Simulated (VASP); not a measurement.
# InP (F-43m) in VASP: notebook, part 2 of 2

VASP 6.6.1. Earlier steps stand in the parts before.

### 3 Single point, HSE06

File POSCAR:

```
InP
1.0
    0.0000000000      2.9537876348      2.9537876348
    2.9537876348      0.0000000000      2.9537876348
    2.9537876348      2.9537876348      0.0000000000
In P
1 1
Direct
    0.0000000000      0.0000000000      0.0000000000
    0.2500000000      0.2500000000      0.2500000000
```

File INCAR.step1:

```
PREC     = Accurate       # precision mode
ENCUT    = 400            # plane-wave cutoff, eV
EDIFF    = 1E-5           # SCF threshold, eV
ISMEAR   = 0              # smearing method
SIGMA    = 0.01           # smearing width, eV
LREAL    = False          # projectors in reciprocal space
LASPH    = True           # aspherical terms in the spheres
NELM     = 120            # most SCF steps
ALGO     = Normal         # electronic algorithm
ISIF     = 2              # what is computed and relaxed
LWAVE    = True           # write WAVECAR
LCHARG   = False          # write CHGCAR
GGA      = PE             # functional
NBANDS   = 16             # bands
GGA_COMPAT= False
```

File INCAR.step2:

```
PREC     = Accurate       # precision mode
ENCUT    = 400            # plane-wave cutoff, eV
EDIFF    = 1E-6           # SCF threshold, eV
ISMEAR   = 0              # smearing method
SIGMA    = 0.01           # smearing width, eV
LREAL    = False          # projectors in reciprocal space
LASPH    = True           # aspherical terms in the spheres
NELM     = 120            # most SCF steps
ALGO     = Normal         # electronic algorithm
ISIF     = 2              # what is computed and relaxed
LWAVE    = False          # write WAVECAR
LCHARG   = False          # write CHGCAR
GGA      = PE             # functional
LHFCALC  = True           # exact exchange
HFSCREEN = 0.2079         # screening, 1/A
PRECFOCK = Normal       
ISTART   = 1            
NBANDS   = 16             # bands
GGA_COMPAT= False
```

File KPOINTS:

```
Automatic mesh
0
Gamma
  4 4 4
```

Potentials or basis: VASP PAW PBE potentials, release 64 (In_d, P).

Run with:

```bash
$ cat potpaw_PBE.64/In_d/POTCAR potpaw_PBE.64/P/POTCAR > POTCAR
$ cp INCAR.step1 INCAR
$ mpirun -np 1 vasp_std > vasp.out
$ cp INCAR.step2 INCAR
$ mpirun -np 1 vasp_std > vasp.out
```

OUTCAR:

```text
PREC = Accurate
   ENCUT = 400
   EDIFF = 1E-6
   ISMEAR = 0
   LREAL = False
   LASPH = True
   NELM = 120
   ISIF = 2
   GGA = PE
   LHFCALC = True
   HFSCREEN = 0.2079
   PRECFOCK = Normal
   ISTART = 1

 ion  position               nearest neighbor table
   1  0.000  0.000  0.000-   2 2.56   2 2.56   2 2.56   2 2.56
   2  0.250  0.250  0.250-   1 2.56   1 2.56   1 2.56   1 2.56

  LATTYP: Found a face centered cubic cell.
 ALAT       =     5.9075752696

  Lattice vectors:

 A1 = (   0.0000000000,   2.9537876348,   2.9537876348)
 A2 = (   2.9537876348,   0.0000000000,   2.9537876348)
 A3 = (   2.9537876348,   2.9537876348,   0.0000000000)

Analysis of symmetry for initial positions (statically):
=====================================================================
 Subroutine PRICEL returns:
 Original cell was already a primitive cell.

 Routine SETGRP: Setting up the symmetry group for a
 face centered cubic supercell.

 Subroutine GETGRP returns: Found 24 space group operations
 (whereof 24 operations were pure point group operations)
 out of a pool of 48 trial point group operations.

The static configuration has the point symmetry T_d .

Analysis of symmetry for dynamics (positions and initial velocities):
=====================================================================
 Subroutine PRICEL returns:
 Original cell was already a primitive cell.

 Routine SETGRP: Setting up the symmetry group for a
 face centered cubic supercell.

 Subroutine GETGRP returns: Found 24 space group operations
 (whereof 24 operations were pure point group operations)
 out of a pool of 48 trial point group operations.

The dynamic configuration has the point symmetry T_d .

 Subroutine INISYM returns: Found 24 space group operations
 (whereof 24 operations are pure point group operations),
 and found     1 'primitive' translations

----------------------------------------------------------------------------------------

                                     Primitive cell

  volume of cell :      51.5428

  direct lattice vectors                    reciprocal lattice vectors
     0.000000000  2.953787635  2.953787635    -0.169274187  0.169274187  0.169274187
     2.953787635  0.000000000  2.953787635     0.169274187 -0.169274187  0.169274187
     2.953787635  2.953787635  0.000000000     0.169274187  0.169274187 -0.169274187

  length of vectors
     4.177286534  4.177286534  4.177286534     0.293191492  0.293191492  0.293191492

  position of ions in fractional coordinates (direct lattice)
     0.000000000  0.000000000  0.000000000
     0.250000000  0.250000000  0.250000000

  ion indices of the primitive-cell ions
   primitive index   ion index
                 1           1
                 2           2

----------------------------------------------------------------------------------------

 KPOINTS: Automatic mesh

Automatic generation of k-mesh.
 Grid dimensions read from file:
 generate k-points for:    4    4    4

[... 21 lines left out ...]
  0.250000  0.000000  0.000000      8.000000
  0.500000  0.000000  0.000000      4.000000
  0.250000  0.250000  0.000000      6.000000
  0.500000  0.250000  0.000000     24.000000
 -0.250000  0.250000  0.000000     12.000000
  0.500000  0.500000  0.000000      3.000000
 -0.250000  0.500000  0.250000      6.000000
   k-points           NKPTS =      8   k-points in BZ     NKDIM =     64   number of bands    NBANDS=     16
   number of dos      NEDOS =    301   number of ions     NIONS =      2
   total plane-waves  NPLWV =  21952
   dimension x,y,z NGX =    28 NGY =   28 NGZ =   28
   dimension x,y,z NGXF=    56 NGYF=   56 NGZF=   56
   ions per type =               1   1
   NGX,Y,Z   is equivalent  to a cutoff of  11.14, 11.14, 11.14 a.u.
   NGXF,Y,Z  is equivalent  to a cutoff of  22.29, 22.29, 22.29 a.u.
 SYSTEM =  unknown system
   PREC   = accura    normal or accurate (medium, high low for compatibility)
   ISTART =      1    job   : 0-new  1-cont  2-samecut
   ICHARG =      0    charge: 1-file 2-atom 10-const
   ISPIN  =      1    spin polarized calculation?
   LNONCOLLINEAR =      F non collinear calculations
   LSORBIT =      F    spin-orbit coupling
   LASPH  =      T    aspherical Exc in radial PAW
   ENCUT  =  400.0 eV  29.40 Ry    5.42 a.u.   6.81  6.81  6.81*2*pi/ulx,y,z
   NELM   =    120;   NELMIN=  2; NELMDL=  0     # of ELM steps
   EDIFF  = 0.1E-05   stopping-criterion for ELM
   LREAL  =      F    real-space projection
   EDIFFG = 0.1E-04   stopping-criterion for IOM
   NSW    =      0    number of steps for IOM
   IBRION =     -1    ionic relax: 0-MD 1-quasi-New 2-CG
   NFREE  =      0    steps in history (QN), initial steepest desc. (CG)
   ISIF   =      2    stress and relaxation
   ISYM   =      3    0-nonsym 1-usesym 2-fastsym
   POTIM  = 0.5000    time-step for ionic-motion
   TEBEG  =    0.0;   TEEND  =   0.0 temperature during run
   PSTRESS=    0.0 pullay stress
   NELECT =      18.0000    total number of electrons
   NUPDOWN=      -1.0000    fix difference up-down
   EMIN   =  10.00;   EMAX   =-10.00  energy-range for DOS
   EFERMI =   0.00;   METHOD = LEGACY
   ISMEAR =     0;   SIGMA  =   0.01  broadening in eV -4-tet -1-fermi 0-gaus
   EFERMI_NEDOS =   21; number of points for ismear=-14 and -15
   IALGO  =     38    algorithm
   IMIX   =      1    mixing-type and parameters
     AMIX     =   0.40;   BMIX     =  1.00
     AMIX_MAG =   1.60;   BMIX_MAG =  1.00
  volume/ion in A,a.u.               =      25.77       173.91
  Fermi-wavevector in a.u.,A,eV,Ry     =   1.152860  2.178589 18.083301  1.329085
  Thomas-Fermi vector in A             =   2.289508
   LORBIT       =      0    0 simple, 1 ext, 2 COOP (PROOUT), +10 PAW based schemes
   GGA     = PE    functional components
   LHFCALC =     T    Hartree Fock is set to
   PRECFOCK=normal    Normal, Fast or Accurate (Low or Medium for compatibility)
   ENCUT4O =  -1.0   cutoff for four orbital integrals eV
   NKREDX  =     1    reduce k-point grid by
   NKREDY  =     1    reduce k-point grid by
   NKREDZ  =     1    reduce k-point grid by
   AEXX    =    0.2500 exact exchange contribution
   HFSCREEN=    0.2079 screening length (either q_TF or 0.3 A-1)
   HFSCREENC=   0.2079 screening length for correlation (either q_TF or 0.3 A-1)
   ENCUTFOCK=  -1.0 apply spherical cutoff to Coloumb kernel
   IVDW    =     0    specifies the selected vdW correction
   LEPSILON=     F    determine dielectric tensor
   LRPA    =     F    only Hartree local field effects (RPA)
 non-spin polarized calculation
 Gauss-broadening in eV      SIGMA  =   0.01
  energy-cutoff  :      400.00
  volume of cell :       51.54
 maximum number of plane-waves:       960
  NGX = 24; NGY = 24; NGZ = 24

 number of electron      17.9999989 magnetization

 Free energy of the ion-electron system (eV)
  ---------------------------------------------------
  ext. energy  EPLUGINS =         0.00000000
  ---------------------------------------------------
  free energy    TOTEN  =        -9.90079394 eV

  energy without entropy =       -9.90079394  energy(sigma->0) =       -9.90079394

 E-fermi :   4.5991     XC(G=0):  -7.6337

 val. band max:        4.5306900106   @ k =   0.0000   0.0000   0.0000
 cond. band min:       5.9193558717   @ k =   0.0000   0.0000   0.0000
 fundamental gap:      1.3886658611
 Fermi energy:         4.5990956598

 k-point     1 :       0.0000    0.0000    0.0000
  band No.  band energies     occupation
      1     -11.3334      2.00000
      2     -11.3334      2.00000
      3     -11.3334      2.00000
      4     -11.1843      2.00000
      5     -11.1843      2.00000
      6      -8.0230      2.00000
[... 129 lines left out ...]
      3     -11.2428      2.00000
      4     -11.2032      2.00000
      5     -11.1711      2.00000
      6      -5.4693      2.00000
[... 8 lines left out ...]
     15      17.0092      0.00000
     16      17.6041      0.00000

------------------------ aborting loop because EDIFF is reached ----------------------------------------

  FORCE on cell =-STRESS in cart. coord.  units (eV):
  Direction    XX          YY          ZZ          XY          YZ          ZX
  --------------------------------------------------------------------------------------
  -------------------------------------------------------------------------------------
  Total       -0.0617125     -0.0617125     -0.0617125      0.0000000     -0.0000000     -0.0000000
  in kB       -1.9182975     -1.9182975     -1.9182975      0.0000000     -0.0000000     -0.0000000
  external PRESSURE =      -1.9182975 kB  Pullay stress =       0.0000000 kB

 VOLUME and BASIS-vectors are now :
 -----------------------------------------------------------------------------
  energy-cutoff  :      400.00
  volume of cell :       51.54
      direct lattice vectors                 reciprocal lattice vectors
     0.000000000  2.953787635  2.953787635    -0.169274187  0.169274187  0.169274187
     2.953787635  0.000000000  2.953787635     0.169274187 -0.169274187  0.169274187
     2.953787635  2.953787635  0.000000000     0.169274187  0.169274187 -0.169274187

 POSITION                                       TOTAL-FORCE (eV/Angst)
 -----------------------------------------------------------------------------------
      0.00000      0.00000      0.00000        -0.000000     -0.000000     -0.000000
      1.47689      1.47689      1.47689         0.000000      0.000000      0.000000
 -----------------------------------------------------------------------------------
    total drift:                                0.000092      0.000109      0.000062

  FREE ENERGIE OF THE ION-ELECTRON SYSTEM (eV)
  ---------------------------------------------------
  free  energy   TOTEN  =        -9.9007939385 eV

  energy  without entropy=       -9.9007939385  energy(sigma->0) =       -9.90079394
```

Run time: 5.3 min. Hardware: 1 thread of Intel Xeon Platinum 8375C at 2.90GHz (Ice Lake), shared host; peak memory 0.26 GiB.

Results:

```
Free energy            : -9.9008 eV
Pressure               : -0.2 GPa
Band gap on the k mesh : 1.39 eV, direct
```

Levels at points of the mesh, in eV from the valence-band top:
```
           k point  band 5  band 6  band 7  band 8  band 9  band 10  band 11  band 12  band 13  band 14
(0.00, 0.00, 0.00)  -15.71  -12.55    0.00    0.00    0.00     1.39     4.91     4.91     4.91     9.47
(0.50, 0.00, 0.00)  -15.70  -10.76   -6.11   -1.02   -1.02     2.21     5.65     5.65     7.99    10.47
(0.50, 0.50, 0.00)  -15.68  -10.07   -6.13   -2.45   -2.45     2.41     3.00    10.28    10.74    10.74
```

Caveat: the k points lie up to 0.46 Å⁻¹ apart; the PAW data sets were made with another functional, which shifts forces and pressure a little; spin-orbit coupling is left out, which moves the levels of the heavy elements.
